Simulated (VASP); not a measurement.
RbCl:

```
CELL_PARAMETERS angstrom
0.00000 3.20716 3.20716
3.20716 0.00000 3.20716
3.20716 3.20716 0.00000
ATOMIC_POSITIONS crystal
Rb 0.00000 0.00000 0.00000
Cl 0.50000 0.50000 0.50000
```

Base run:

* Program: VASP 6.6.1
* Functional: PBEsol
* Potentials or basis: VASP PAW PBE potentials, release 64 (Rb_sv, Cl)
* Cutoff: 500 eV
* k mesh: 7 × 7 × 7
* Occupations: fermi-dirac, width 0.05 eV
* Spin: no spin polarisation

Its results: band gap on the k mesh 5.08 eV; pressure 1.2 GPa.

Problem. The run is repeated on the same cell with these changes: functional from PBEsol to LDA; potentials or basis from VASP PAW PBE potentials, release 64 (Rb_sv, Cl) to VASP PAW LDA potentials, release 64 (Rb_sv, Cl). What comes out?

Solution. Band gap on the k mesh 4.80 eV; pressure -0.3 GPa.

Caveats: the PAW data sets were made with another functional, which shifts forces and pressure a little (at least some runs).

Wall times with 2 atoms in the input: LDA single point, 24 s; PBEsol single point, 31 s. They ran on one MPI rank of AMD EPYC 7R43 (Zen 3). Launch command: `mpirun -np 1 vasp_std > vasp.out`. This isn't a like-for-like benchmark. The hosts were shared with other jobs, which can slow a run.
